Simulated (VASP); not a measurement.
# MgS (Fm-3m) in VASP: further runs

The runs below take MgS through relaxation of cell and atoms, with PBE, LDA.

Everything below comes from runs of VASP 6.6.1. Logs are shortened: lines on timing, memory, paths and dates and some standing lists are left out, and cuts for length are marked.

## (1) The cell of the first run

It takes space group Fm-3m (No. 225, cubic). The conventional cell has a = 5.230 Å, b = 5.230 Å, c = 5.230 Å, α = 90.00°, β = 90.00°, γ = 90.00°. Mg (site symmetry m-3m) has 6 S at 2.62 Å within 3.4 Å. Within 3.4 Å of S (site symmetry m-3m) lie 6 Mg at 2.62 Å.

## (2) Relaxation of cell and atoms, PBE

Contents of INCAR:

```
SYSTEM = MgS
PREC = Accurate
ENCUT = 600
EDIFF = 1E-7
ISMEAR = 0
SIGMA = 0.01
LREAL = .FALSE.
LASPH = .TRUE.
NELM = 120
ALGO = Normal
ISIF = 3
LWAVE = .FALSE.
LCHARG = .FALSE.
GGA = PE
IBRION = 2
NSW = 80
EDIFFG = -0.001
GGA_COMPAT = .FALSE.
NELMIN = 4
```

Contents of KPOINTS:

```
regular mesh
0
G
  8 8 8
  0 0 0
```

Contents of POSCAR:

```
MgS
1.0
    0.0000000000      2.6151298944      2.6151298944
    2.6151298944      0.0000000000      2.6151298944
    2.6151298944      2.6151298944      0.0000000000
Mg S
1 1
Direct
    0.0000000000      0.0000000000      0.0000000000
    0.5000000000      0.5000000000      0.5000000000
```

Potentials or basis: VASP PAW PBE potentials, release 64 (Mg, S).

Started as:

```console
cat potpaw_PBE.64/Mg/POTCAR potpaw_PBE.64/S/POTCAR > POTCAR
mpirun -np 1 vasp_std > vasp.out
```

OUTCAR:

```text
SYSTEM = MgS
   PREC = Accurate
   ENCUT = 600
   EDIFF = 1E-7
   ISMEAR = 0
   LREAL = .FALSE.
   LASPH = .TRUE.
   NELM = 120
   ISIF = 3
   GGA = PE
   IBRION = 2
   NSW = 80
   EDIFFG = -0.001
   NELMIN = 4

 ion  position               nearest neighbor table
   1  0.000  0.000  0.000-   2 2.62   2 2.62   2 2.62   2 2.62   2 2.62   2 2.62
   2  0.500  0.500  0.500-   1 2.62   1 2.62   1 2.62   1 2.62   1 2.62   1 2.62

  LATTYP: Found a face centered cubic cell.
 ALAT       =     5.2302597888

  Lattice vectors:

 A1 = (   0.0000000000,   2.6151298944,   2.6151298944)
 A2 = (   2.6151298944,   0.0000000000,   2.6151298944)
 A3 = (   2.6151298944,   2.6151298944,   0.0000000000)

Analysis of symmetry for initial positions (statically):
=====================================================================
 Subroutine PRICEL returns:
 Original cell was already a primitive cell.

 Routine SETGRP: Setting up the symmetry group for a
 face centered cubic supercell.

 Subroutine GETGRP returns: Found 48 space group operations
 (whereof 48 operations were pure point group operations)
 out of a pool of 48 trial point group operations.

The static configuration has the point symmetry O_h .

Analysis of symmetry for dynamics (positions and initial velocities):
=====================================================================
 Subroutine PRICEL returns:
 Original cell was already a primitive cell.

 Routine SETGRP: Setting up the symmetry group for a
 face centered cubic supercell.

 Subroutine GETGRP returns: Found 48 space group operations
 (whereof 48 operations were pure point group operations)
 out of a pool of 48 trial point group operations.

The dynamic configuration has the point symmetry O_h .

 Subroutine INISYM returns: Found 48 space group operations
 (whereof 48 operations are pure point group operations),
 and found     1 'primitive' translations

----------------------------------------------------------------------------------------

                                     Primitive cell

  volume of cell :      35.7692

  direct lattice vectors                    reciprocal lattice vectors
     0.000000000  2.615129894  2.615129894    -0.191195092  0.191195092  0.191195092
     2.615129894  0.000000000  2.615129894     0.191195092 -0.191195092  0.191195092
     2.615129894  2.615129894  0.000000000     0.191195092  0.191195092 -0.191195092

  length of vectors
     3.698352164  3.698352164  3.698352164     0.331159613  0.331159613  0.331159613

  position of ions in fractional coordinates (direct lattice)
     0.000000000  0.000000000  0.000000000
     0.500000000  0.500000000  0.500000000

  ion indices of the primitive-cell ions
   primitive index   ion index
                 1           1
                 2           2

----------------------------------------------------------------------------------------

 KPOINTS: regular mesh

Automatic generation of k-mesh.
 Grid dimensions read from file:
 generate k-points for:    8    8    8

 Generating k-lattice:

  Cartesian coordinates                     Fractional coordinates (reciprocal lattice)
    -0.023899386  0.023899386  0.023899386     0.125000000  0.000000000  0.000000000
     0.023899386 -0.023899386  0.023899386     0.000000000  0.125000000  0.000000000
     0.023899386  0.023899386 -0.023899386     0.000000000  0.000000000  0.125000000

  Length of vectors
     0.041394952  0.041394952  0.041394952

  Shift w.r.t. Gamma in fractional coordinates (k-lattice)
     0.000000000  0.000000000  0.000000000

 Subroutine IBZKPT returns following result:
 ===========================================

 Found     29 irreducible k-points:

 Following reciprocal coordinates:
            Coordinates               Weight
  0.000000  0.000000  0.000000      1.000000
  0.125000  0.000000  0.000000      8.000000
  0.250000  0.000000  0.000000      8.000000
  0.375000  0.000000  0.000000      8.000000
  0.500000  0.000000  0.000000      4.000000
  0.125000  0.125000  0.000000      6.000000
[... 16 lines left out ...]
  0.500000  0.250000  0.125000     48.000000
 -0.375000  0.250000  0.125000     24.000000
 [... further k-points ...]
   k-points           NKPTS =     29   k-points in BZ     NKDIM =     29   number of bands    NBANDS=      8
   number of dos      NEDOS =    301   number of ions     NIONS =      2
   total plane-waves  NPLWV =  27000
   dimension x,y,z NGX =    30 NGY =   30 NGZ =   30
   dimension x,y,z NGXF=    60 NGYF=   60 NGZF=   60
   ions per type =               1   1
   NGX,Y,Z   is equivalent  to a cutoff of  13.49, 13.49, 13.49 a.u.
   NGXF,Y,Z  is equivalent  to a cutoff of  26.97, 26.97, 26.97 a.u.
 SYSTEM =  MgS
   PREC   = accura    normal or accurate (medium, high low for compatibility)
   ISTART =      0    job   : 0-new  1-cont  2-samecut
   ICHARG =      2    charge: 1-file 2-atom 10-const
   ISPIN  =      1    spin polarized calculation?
   LNONCOLLINEAR =      F non collinear calculations
   LSORBIT =      F    spin-orbit coupling
   LASPH  =      T    aspherical Exc in radial PAW
   ENCUT  =  600.0 eV  44.10 Ry    6.64 a.u.   7.39  7.39  7.39*2*pi/ulx,y,z
   NELM   =    120;   NELMIN=  4; NELMDL= -5     # of ELM steps
   EDIFF  = 0.1E-06   stopping-criterion for ELM
   LREAL  =      F    real-space projection
   EDIFFG = -.1E-02   stopping-criterion for IOM
   NSW    =     80    number of steps for IOM
   IBRION =      2    ionic relax: 0-MD 1-quasi-New 2-CG
   NFREE  =      1    steps in history (QN), initial steepest desc. (CG)
   ISIF   =      3    stress and relaxation
   ISYM   =      2    0-nonsym 1-usesym 2-fastsym
   POTIM  = 0.5000    time-step for ionic-motion
   TEBEG  =    0.0;   TEEND  =   0.0 temperature during run
   PSTRESS=    0.0 pullay stress
   NELECT =       8.0000    total number of electrons
   NUPDOWN=      -1.0000    fix difference up-down
   EMIN   =  10.00;   EMAX   =-10.00  energy-range for DOS
   EFERMI =   0.00;   METHOD = LEGACY
   ISMEAR =     0;   SIGMA  =   0.01  broadening in eV -4-tet -1-fermi 0-gaus
   EFERMI_NEDOS =   21; number of points for ismear=-14 and -15
   IALGO  =     38    algorithm
   IMIX   =      4    mixing-type and parameters
     AMIX     =   0.40;   BMIX     =  1.00
     AMIX_MAG =   1.60;   BMIX_MAG =  1.00
  volume/ion in A,a.u.               =      17.88       120.69
  Fermi-wavevector in a.u.,A,eV,Ry     =   0.993730  1.877877 13.435733  0.987499
  Thomas-Fermi vector in A             =   2.125632
   LORBIT       =      0    0 simple, 1 ext, 2 COOP (PROOUT), +10 PAW based schemes
   GGA     = PE    functional components
   LHFCALC =     F    Hartree Fock is set to
   AEXX    =    0.0000 exact exchange contribution
   IVDW    =     0    specifies the selected vdW correction
   LEPSILON=     F    determine dielectric tensor
   LRPA    =     F    only Hartree local field effects (RPA)
 conjugate gradient relaxation of ions
 non-spin polarized calculation
 Gauss-broadening in eV      SIGMA  =   0.01
  energy-cutoff  :      600.00
  volume of cell :       35.77
 maximum number of plane-waves:      1243
 NGX is ok and might be reduce to    30

--------------------------------------- Ionic step        1  -------------------------------------------

 number of electron       7.9999999 magnetization

 Free energy of the ion-electron system (eV)
  ---------------------------------------------------
  ext. energy  EPLUGINS =         0.00000000
  ---------------------------------------------------
  free energy    TOTEN  =        -8.50325529 eV

  energy without entropy =       -8.50325529  energy(sigma->0) =       -8.50325529

------------------------ aborting loop because EDIFF is reached ----------------------------------------

  FORCE on cell =-STRESS in cart. coord.  units (eV):
  Direction    XX          YY          ZZ          XY          YZ          ZX
  --------------------------------------------------------------------------------------
  -------------------------------------------------------------------------------------
  Total       -0.0640866     -0.0640866     -0.0640866      0.0000000     -0.0000000      0.0000000
  in kB       -2.8705673     -2.8705673     -2.8705673      0.0000000     -0.0000000      0.0000000
  external PRESSURE =      -2.8705673 kB  Pullay stress =       0.0000000 kB
[... 57 lines left out ...]
  energy  without entropy=       -8.5033791884  energy(sigma->0) =       -8.50337919

--------------------------------------- Ionic step        3  -------------------------------------------

 number of electron       7.9999999 magnetization

 Free energy of the ion-electron system (eV)
  ---------------------------------------------------
  ext. energy  EPLUGINS =         0.00000000
  ---------------------------------------------------
  free energy    TOTEN  =        -8.50338334 eV

  energy without entropy =       -8.50338334  energy(sigma->0) =       -8.50338334

 E-fermi :   3.7262     XC(G=0):  -9.6405

 val. band max:        3.6223455855   @ k =   0.0000   0.0000   0.0000
 cond. band min:       6.3726232313   @ k =   0.5000   0.5000   0.0000
 fundamental gap:      2.7502776459
 Fermi energy:         3.7262084817

 k-point     1 :       0.0000    0.0000    0.0000
  band No.  band energies     occupation
      1      -8.9789      2.00000
      2       3.6223      2.00000
      3       3.6223      2.00000
      4       3.6223      2.00000
      5       7.2420      0.00000
      6      11.5838      0.00000
      7      11.5838      0.00000
      8      11.5838      0.00000
[... 243 lines left out ...]
 k-point    24 :      -0.3750    0.2500    0.1250
  band No.  band energies     occupation
      1      -7.5119      2.00000
      2      -0.6236      2.00000
      3       1.5224      2.00000
      4       2.4947      2.00000
      5       9.1643      0.00000
      6       9.7077      0.00000
      7      12.0029      0.00000
      8      12.9857      0.00000

 [... further k-points ...]
[... 5 lines left out ...]
  --------------------------------------------------------------------------------------
  -------------------------------------------------------------------------------------
  Total        0.0004428      0.0004428      0.0004428      0.0000000      0.0000000      0.0000000
  in kB        0.0199098      0.0199098      0.0199098      0.0000000      0.0000000      0.0000000
  external PRESSURE =       0.0199098 kB  Pullay stress =       0.0000000 kB
[... 17 lines left out ...]
  FREE ENERGIE OF THE ION-ELECTRON SYSTEM (eV)
  ---------------------------------------------------
  free  energy   TOTEN  =        -8.5033833373 eV

  energy  without entropy=       -8.5033833373  energy(sigma->0) =       -8.50338334

 reached required accuracy - stopping structural energy minimisation
```

Wall time 41 s (1 thread of Intel Xeon 8259CL, shared host); peak memory 0.17 GiB.

Results:

| Item | Value |
| --- | --- |
| Free energy | -8.5034 eV |
| Relaxed volume | 17.81 Å³/atom |
| Relaxed cell | a = 3.694 Å, b = 3.694 Å, c = 3.694 Å, α = 60.00°, β = 60.00°, γ = 60.00° |
| Space group after relaxing (to 0.1 Å) | Fm-3m (No. 225) |
| Energy gained by relaxing | 0.1 meV/atom |
| Ionic steps | 3 |
| Pressure after relaxing | 0.0 GPa |
| Band gap on the k mesh | 2.75 eV (least direct gap 3.62 eV) |

The path:
```tsv
step	energy change (eV)	largest force (eV/Å)	pressure (GPa)	volume (Å³)
1	0.0000	0.0000	-0.29	35.77
2	-0.0001	0.0000	0.06	35.60
3	-0.0001	0.0000	0.00	35.63
```

Final structure:
```xyz
2
Lattice="0.0000 2.6117 2.6117 2.6117 0.0000 2.6117 2.6117 2.6117 0.0000" Properties=species:S:1:pos:R:3 pbc="T T T"
Mg    0.0000    0.0000    0.0000
S     2.6117    2.6117    2.6117
```

Levels at points of the mesh, in eV from the valence-band top:
```
           k point  band 1  band 2  band 3  band 4  band 5  band 6  band 7  band 8
(0.00, 0.00, 0.00)  -12.60    0.00    0.00    0.00    3.62    7.96    7.96    7.96
(0.50, 0.00, 0.00)  -11.33   -4.77   -0.58   -0.58    4.53    6.89    6.89    9.99
(0.50, 0.50, 0.00)  -10.96   -4.13   -1.66   -1.66    2.75    4.43   11.89   12.79
```

A k mesh can miss the band edges.

## (3) Relaxation of cell and atoms, LDA

Contents of INCAR:

```
SYSTEM = MgS
  PREC = Accurate
  ENCUT = 600
  EDIFF = 1E-7
  ISMEAR = 0
  SIGMA = 0.01
  LREAL = .False.
  LASPH = .True.
  NELM = 120
  ALGO = Normal
  ISIF = 3
  LWAVE = .False.
  LCHARG = .False.
  IBRION = 2
  NSW = 80
  EDIFFG = -0.001
  GGA_COMPAT = .False.
  NELMIN = 4
```

Contents of KPOINTS:

```
Automatic mesh
0
Gamma
  8 8 8
  0 0 0
```

POSCAR is that of step 2.

Potentials or basis: VASP PAW LDA potentials, release 64 (Mg, S).

Started as:

```console
cat potpaw_LDA.64/Mg/POTCAR potpaw_LDA.64/S/POTCAR > POTCAR
mpirun -np 1 vasp_std > vasp.out
```

It took 38 s on 1 thread of Intel Xeon 8259CL, shared host; peak memory 0.16 GiB.

Results (log left out):

```
Free energy                           : -9.5929 eV
Relaxed volume                        : 16.75 Å³/atom
Relaxed cell                          : a = 3.619 Å, b = 3.619 Å, c = 3.619 Å, α = 60.00°, β = 60.00°, γ = 60.00°
Space group after relaxing (to 0.1 Å) : Fm-3m (No. 225)
Energy gained by relaxing             : 18.1 meV/atom
Ionic steps                           : 3
Pressure after relaxing               : 0.0 GPa
Band gap on the k mesh                : 2.66 eV (least direct gap 3.90 eV)
```

Step by step:
```
step  energy change (eV)  largest force (eV/Å)  pressure (GPa)  volume (Å³)
   1              0.0000                0.0000           -4.85        35.77
   2             -0.0343                0.0000            1.25        33.04
   3             -0.0361                0.0000            0.01        33.51
```

Final structure:
```yaml
crystal:
  lattice:
    - [0.00000, 2.55884, 2.55884]
    - [2.55884, 0.00000, 2.55884]
    - [2.55884, 2.55884, 0.00000]
  atoms:
    - { symbol: Mg, position: [0.00000, 0.00000, 0.00000] }
    - { symbol: S, position: [0.50000, 0.50000, 0.50000] }
```

Levels at points of the mesh, in eV from the valence-band top:
| k point | band 1 | band 2 | band 3 | band 4 | band 5 | band 6 | band 7 | band 8 |
| --- | --- | --- | --- | --- | --- | --- | --- | --- |
| (0.00, 0.00, 0.00) | -12.94 | 0.00 | 0.00 | 0.00 | 3.90 | 7.80 | 7.80 | 7.80 |
| (0.50, 0.00, 0.00) | -11.47 | -5.18 | -0.65 | -0.65 | 4.45 | 6.80 | 6.80 | 10.38 |
| (0.50, 0.50, 0.00) | -11.05 | -4.52 | -1.82 | -1.82 | 2.66 | 4.09 | 12.29 | 12.89 |
